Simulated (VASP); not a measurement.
# Ti3IrO8 (P1) in VASP: single point with PBEsol+U

Aim: the single point of Ti3IrO8 with PBEsol+U.

All numbers are computed with VASP 6.6.1; they aren't measurements. Logs are shortened: lines on timing, memory, paths and dates and some standing lists are left out, and cuts for length are marked.

## (1) The cell of the first run

The typed cell holds 12 atoms: a = 4.592 Å, b = 4.592 Å, c = 5.915 Å, α = 90.00°, β = 90.00°, γ = 90.00°.

## (2) Single point, PBEsol+U

Contents of INCAR:

```
PREC = Accurate
ENCUT = 520
EDIFF = 1E-6
ISMEAR = 0
SIGMA = 0.05
LREAL = False
LASPH = True
NELM = 150
ALGO = Normal
ISIF = 2
LWAVE = False
LCHARG = False
LMAXMIX = 4
LDAU = True
LDAUTYPE = 2
LDAUL = 2 -1 -1
LDAUU = 2 0 0
LDAUJ = 0 0 0
LDAUPRINT = 1
GGA = PS
NBANDS = 58
```

Contents of KPOINTS:

```
Automatic mesh
0
Gamma
  4 4 3
```

Contents of POSCAR:

```
Ti3IrO8
1.0
    4.5922000000      0.0000000000      0.0000000000
    0.0000000000      4.5922000000      0.0000000000
    0.0000000000      0.0000000000      5.9148000000
Ir Ti O
1 3 8
Direct
    0.0018273678      0.0011055354      0.9993858392
    0.0024153848      0.0016603859      0.4996600927
    0.4982244940      0.5055254691      0.2526932913
    0.5057106243      0.4973374523      0.7464384727
    0.3054632988      0.3048020712      0.9992415320
    0.3061595511      0.3052451119      0.4992309615
    0.2027782941      0.8000772059      0.2579371063
    0.1999593066      0.8027801767      0.7461934055
    0.6983139910      0.6970352285      0.9992506628
    0.6977126728      0.6965542660      0.4992807038
    0.8035460779      0.1986577024      0.2524317470
    0.8005924033      0.2019058504      0.7408587804
```

Potentials or basis: VASP PAW PBE potentials, release 64 (Ir, Ti_sv, O).

Run with:

```console
$ cat potpaw_PBE.64/Ir/POTCAR potpaw_PBE.64/Ti_sv/POTCAR potpaw_PBE.64/O/POTCAR > POTCAR
$ mpirun -np 1 vasp_std > vasp.out
```

OUTCAR:

```text
PREC = Accurate
   ENCUT = 520
   EDIFF = 1E-6
   ISMEAR = 0
   LREAL = False
   LASPH = True
   NELM = 150
   ISIF = 2
   GGA = PS

 ion  position               nearest neighbor table
   1  0.002  0.001  0.999-   5 1.97  11 1.97   9 1.97   8 1.97   7 2.01  12 2.01   2 2.96   2 2.96

   2  0.002  0.002  0.500-  12 1.93   7 1.94   8 1.95  11 1.95   6 1.97  10 1.98   1 2.96   1 2.96

   3  0.498  0.506  0.253-   7 1.92  10 1.93   6 1.94   9 1.97   5 1.97  11 1.99
   4  0.506  0.497  0.746-  12 1.92  10 1.94   6 1.94   9 1.96   5 1.97   8 1.98
   5  0.305  0.305  0.999-   4 1.97   3 1.97   1 1.97
   6  0.306  0.305  0.499-   3 1.94   4 1.94   2 1.97
   7  0.203  0.800  0.258-   3 1.92   2 1.94   1 2.01
   8  0.200  0.803  0.746-   2 1.95   1 1.97   4 1.98
   9  0.698  0.697  0.999-   4 1.96   3 1.97   1 1.97
  10  0.698  0.697  0.499-   3 1.93   4 1.94   2 1.98
  11  0.804  0.199  0.252-   2 1.95   1 1.97   3 1.99
  12  0.801  0.202  0.741-   4 1.92   2 1.93   1 2.01

  LATTYP: Found a simple tetragonal cell.
 ALAT       =     4.5922000000
 C/A-ratio  =     1.2880101041

  Lattice vectors:

 A1 = (   4.5922000000,   0.0000000000,   0.0000000000)
 A2 = (   0.0000000000,   4.5922000000,   0.0000000000)
 A3 = (   0.0000000000,   0.0000000000,   5.9148000000)

Analysis of symmetry for initial positions (statically):
=====================================================================
 Subroutine PRICEL returns:
 Original cell was already a primitive cell.

 Routine SETGRP: Setting up the symmetry group for a
 simple tetragonal supercell.

 Subroutine GETGRP returns: Found  1 space group operations
 (whereof  1 operations were pure point group operations)
 out of a pool of 16 trial point group operations.

The static configuration has the point symmetry C_1 .

Analysis of symmetry for dynamics (positions and initial velocities):
=====================================================================
 Subroutine PRICEL returns:
 Original cell was already a primitive cell.

 Routine SETGRP: Setting up the symmetry group for a
 simple tetragonal supercell.

 Subroutine GETGRP returns: Found  1 space group operations
 (whereof  1 operations were pure point group operations)
 out of a pool of 16 trial point group operations.

The dynamic configuration has the point symmetry C_1 .

 Subroutine INISYM returns: Found  1 space group operations
 (whereof  1 operations are pure point group operations),
 and found     1 'primitive' translations

----------------------------------------------------------------------------------------

                                     Primitive cell

  volume of cell :     124.7331

  direct lattice vectors                    reciprocal lattice vectors
     4.592200000  0.000000000  0.000000000     0.217760550  0.000000000  0.000000000
     0.000000000  4.592200000  0.000000000     0.000000000  0.217760550  0.000000000
     0.000000000  0.000000000  5.914800000     0.000000000  0.000000000  0.169067424

  length of vectors
     4.592200000  4.592200000  5.914800000     0.217760550  0.217760550  0.169067424

  position of ions in fractional coordinates (direct lattice)
     0.001827368  0.001105535  0.999385839
     0.002415385  0.001660386  0.499660093
     0.498224494  0.505525469  0.252693291
     0.505710624  0.497337452  0.746438473
     0.305463299  0.304802071  0.999241532
     0.306159551  0.305245112  0.499230961
     0.202778294  0.800077206  0.257937106
[... 89 lines left out ...]
   LASPH  =      T    aspherical Exc in radial PAW
   ENCUT  =  520.0 eV  38.22 Ry    6.18 a.u.   8.54  8.54 11.00*2*pi/ulx,y,z
   NELM   =    150;   NELMIN=  2; NELMDL= -5     # of ELM steps
   EDIFF  = 0.1E-05   stopping-criterion for ELM
   LREAL  =      F    real-space projection
   EDIFFG = 0.1E-04   stopping-criterion for IOM
   NSW    =      0    number of steps for IOM
   IBRION =     -1    ionic relax: 0-MD 1-quasi-New 2-CG
   NFREE  =      0    steps in history (QN), initial steepest desc. (CG)
   ISIF   =      2    stress and relaxation
   ISYM   =      2    0-nonsym 1-usesym 2-fastsym
   POTIM  = 0.5000    time-step for ionic-motion
   TEBEG  =    0.0;   TEEND  =   0.0 temperature during run
   PSTRESS=    0.0 pullay stress
   NELECT =      93.0000    total number of electrons
   NUPDOWN=      -1.0000    fix difference up-down
   EMIN   =  10.00;   EMAX   =-10.00  energy-range for DOS
   EFERMI =   0.00;   METHOD = LEGACY
   ISMEAR =     0;   SIGMA  =   0.05  broadening in eV -4-tet -1-fermi 0-gaus
   EFERMI_NEDOS =   21; number of points for ismear=-14 and -15
   IALGO  =     38    algorithm
   IMIX   =      4    mixing-type and parameters
     AMIX     =   0.40;   BMIX     =  1.00
     AMIX_MAG =   1.60;   BMIX_MAG =  1.00
  volume/ion in A,a.u.               =      10.39        70.15
  Fermi-wavevector in a.u.,A,eV,Ry     =   1.484483  2.805266 29.983024  2.203690
  Thomas-Fermi vector in A             =   2.598014
   LORBIT       =      0    0 simple, 1 ext, 2 COOP (PROOUT), +10 PAW based schemes
 LDA+U is selected, type is set to LDAUTYPE =  2
   angular momentum for each species LDAUL =     2   -1   -1
   U (eV)           for each species LDAUU =   2.0  0.0  0.0
   J (eV)           for each species LDAUJ =   0.0  0.0  0.0
   GGA     = PS    functional components
   LHFCALC =     F    Hartree Fock is set to
   AEXX    =    0.0000 exact exchange contribution
   IVDW    =     0    specifies the selected vdW correction
   LEPSILON=     F    determine dielectric tensor
   LRPA    =     F    only Hartree local field effects (RPA)
 non-spin polarized calculation
 Gauss-broadening in eV      SIGMA  =   0.05
  energy-cutoff  :      520.00
  volume of cell :      124.73
 maximum number of plane-waves:      3375
 NGX is ok and might be reduce to    36
   NGX = 17   NGY = 17   NGZ = 21

atom =   1  type =  1  l = 2

 onsite density matrix

spin component  1

  0.6296 -0.0049  0.1992  0.0049  0.0002
 -0.0049  0.6916  0.0046  0.1979  0.0233
  0.1992  0.0046  0.7722 -0.0046 -0.0002
  0.0049  0.1979 -0.0046  0.6912  0.0234
  0.0002  0.0233 -0.0002  0.0234  0.7429

spin component  2

  0.6296 -0.0049  0.1992  0.0049  0.0002
 -0.0049  0.6916  0.0046  0.1979  0.0233
  0.1992  0.0046  0.7722 -0.0046 -0.0002
  0.0049  0.1979 -0.0046  0.6912  0.0234
  0.0002  0.0233 -0.0002  0.0234  0.7429

 occupancies and eigenvectors

  o =  0.4818  v = -0.6357 -0.4433  0.4501  0.4436  0.0006  0.0000  0.0000  0.0000  0.0000  0.0000      0.0000  0.0000  0.0000  0.0000  0.0000  0.0000  0.0000  0.0000  0.0000  0.0000
  o =  0.4818  v =  0.0000  0.0000  0.0000  0.0000  0.0000 -0.6357 -0.4433  0.4501  0.4436  0.0006      0.0000  0.0000  0.0000  0.0000  0.0000  0.0000  0.0000  0.0000  0.0000  0.0000
  o =  0.5011  v =  0.5143 -0.5504 -0.3590  0.5511 -0.0008  0.0000  0.0000  0.0000  0.0000  0.0000      0.0000  0.0000  0.0000  0.0000  0.0000  0.0000  0.0000  0.0000  0.0000  0.0000
  o =  0.5011  v =  0.0000  0.0000  0.0000  0.0000  0.0000  0.5143 -0.5504 -0.3590  0.5511 -0.0008      0.0000  0.0000  0.0000  0.0000  0.0000  0.0000  0.0000  0.0000  0.0000  0.0000
  o =  0.7358  v =  0.0009 -0.1491 -0.0005 -0.1485  0.9776  0.0000  0.0000  0.0000  0.0000  0.0000      0.0000  0.0000  0.0000  0.0000  0.0000  0.0000  0.0000  0.0000  0.0000  0.0000
  o =  0.7358  v =  0.0000  0.0000  0.0000  0.0000  0.0000  0.0009 -0.1491 -0.0005 -0.1485  0.9776      0.0000  0.0000  0.0000  0.0000  0.0000  0.0000  0.0000  0.0000  0.0000  0.0000
  o =  0.8964  v = -0.0012 -0.6916 -0.0016 -0.6909 -0.2104  0.0000  0.0000  0.0000  0.0000  0.0000      0.0000  0.0000  0.0000  0.0000  0.0000  0.0000  0.0000  0.0000  0.0000  0.0000
  o =  0.8964  v =  0.0000  0.0000  0.0000  0.0000  0.0000 -0.0012 -0.6916 -0.0016 -0.6909 -0.2104      0.0000  0.0000  0.0000  0.0000  0.0000  0.0000  0.0000  0.0000  0.0000  0.0000
  o =  0.9125  v =  0.0000  0.0000  0.0000  0.0000  0.0000  0.5757  0.0009  0.8177 -0.0037 -0.0005      0.0000  0.0000  0.0000  0.0000  0.0000  0.0000  0.0000  0.0000  0.0000  0.0000
  o =  0.9125  v =  0.5757  0.0009  0.8177 -0.0037 -0.0005  0.0000  0.0000  0.0000  0.0000  0.0000      0.0000  0.0000  0.0000  0.0000  0.0000  0.0000  0.0000  0.0000  0.0000  0.0000

 number of electron      92.9999997 magnetization

 Free energy of the ion-electron system (eV)
  ---------------------------------------------------
  ext. energy  EPLUGINS =         0.00000000
  ---------------------------------------------------
  free energy    TOTEN  =      -104.38491618 eV

  energy without entropy =     -104.37902469  energy(sigma->0) =     -104.38197043

 E-fermi :   5.4807     XC(G=0): -11.8768

 val. band max:        5.4580113166   @ k =   0.0000  -0.2500   0.3333
 cond. band min:       5.4903049543   @ k =  -0.2500   0.2500   0.3333
 fundamental gap:      0.0322936377
 Fermi energy:         5.4807319488

 k-point     1 :       0.0000    0.0000    0.0000
  band No.  band energies     occupation
      1     -51.8319      2.00000
      2     -51.7257      2.00000
      3     -51.6833      2.00000
      4     -28.4604      2.00000
      5     -28.3608      2.00000
      6     -28.2082      2.00000
[... 1453 lines left out ...]
     57       9.3520      0.00000
     58       9.7306      0.00000

 [... further k-points ...]

------------------------ aborting loop because EDIFF is reached ----------------------------------------

  FORCE on cell =-STRESS in cart. coord.  units (eV):
  Direction    XX          YY          ZZ          XY          YZ          ZX
  --------------------------------------------------------------------------------------
  -------------------------------------------------------------------------------------
  Total        1.4545852      1.4736263      1.4627698     -2.8113035      0.4026168     -0.4079048
  in kB       18.6839246     18.9285041     18.7890538    -36.1107635      5.1715509     -5.2394751
  external PRESSURE =      18.8004942 kB  Pullay stress =       0.0000000 kB

 VOLUME and BASIS-vectors are now :
 -----------------------------------------------------------------------------
  energy-cutoff  :      520.00
  volume of cell :      124.73
      direct lattice vectors                 reciprocal lattice vectors
     4.592200000  0.000000000  0.000000000     0.217760550  0.000000000  0.000000000
     0.000000000  4.592200000  0.000000000     0.000000000  0.217760550  0.000000000
     0.000000000  0.000000000  5.914800000     0.000000000  0.000000000  0.169067424

 POSITION                                       TOTAL-FORCE (eV/Angst)
 -----------------------------------------------------------------------------------
      0.00839      0.00508      5.91117         0.012007     -0.008854     -0.006954
      0.01109      0.00762      2.95539        -0.012304     -0.002857     -0.008039
      2.28795      2.32147      1.49463         0.242519     -0.253723      0.028030
      2.32232      2.28387      4.41503        -0.235019      0.231468     -0.030172
      1.40275      1.39971      5.91031        -0.047050     -0.044117      0.003303
      1.40595      1.40175      2.95285        -0.041922     -0.036029      0.004871
      0.93120      3.67411      1.52565        -0.130812      0.133913     -0.354607
      0.91825      3.68653      4.41358         0.200270     -0.194434     -0.080816
      3.20680      3.20093      5.91037         0.044283      0.054182      0.000125
      3.20404      3.19872      2.95315         0.035986      0.040061      0.004797
      3.69004      0.91228      1.49308        -0.203211      0.213213      0.094367
      3.67648      0.92719      4.38203         0.135254     -0.132823      0.345096
 -----------------------------------------------------------------------------------
    total drift:                               -0.000258     -0.000428     -0.000487

  FREE ENERGIE OF THE ION-ELECTRON SYSTEM (eV)
  ---------------------------------------------------
  free  energy   TOTEN  =      -104.3849161760 eV

  energy  without entropy=     -104.3790246898  energy(sigma->0) =     -104.38197043
```

Run time: 4.5 min. Hardware: 1 thread of Intel Xeon Platinum 8259CL at 2.50GHz (Skylake/Cascade Lake), shared host; peak memory 0.33 GiB.

What came out:

```yaml
Free_energy: -104.3849 eV
Pressure: 1.9 GPa
Largest_force: 0.401 eV/Å
Band_gap_on_the_k_mesh: zero (an odd number of electrons rules out a gap without spin polarisation)
```

Forces on the atoms (eV/Å):
```
Ir   0.012 -0.009 -0.007
Ti  -0.012 -0.003 -0.008
Ti   0.243 -0.254  0.028
Ti  -0.235  0.231 -0.030
O   -0.047 -0.044  0.003
O   -0.042 -0.036  0.005
O   -0.131  0.134 -0.355
O    0.200 -0.194 -0.081
O    0.044  0.054  0.000
O    0.036  0.040  0.005
O   -0.203  0.213  0.094
O    0.135 -0.133  0.345
```

Levels at points of the mesh, in eV from the Fermi level:
```
           k point  band 44  band 45  band 46  band 47  band 48  band 49
(0.00, 0.00, 0.00)    -1.24    -0.99    -0.37    -0.12     0.98     1.65
(0.50, 0.00, 0.00)    -1.65    -0.82    -0.51    -0.35     1.63     1.79
(0.00, 0.50, 0.00)    -1.65    -0.82    -0.51    -0.35     1.63     1.79
(0.50, 0.50, 0.00)    -1.68    -1.29    -0.69     0.11     0.89     1.67
```

Eigenvalues of the final occupation matrices:
| site | spin | trace | eigenvalues |
| --- | --- | --- | --- |
| site 1 d | 1 | 3.53 | 0.48 0.50 0.74 0.90 0.91 |
| site 1 d | 2 | 3.53 | 0.48 0.50 0.74 0.90 0.91 |

Caveat: the PAW data sets were made with another functional, which shifts forces and pressure a little; spin-orbit coupling is left out, which moves the levels of the heavy elements; an odd number of electrons without spin polarisation forces a metal; a magnetic or distorted state may lie lower; U without spin polarisation on a metal has little footing.
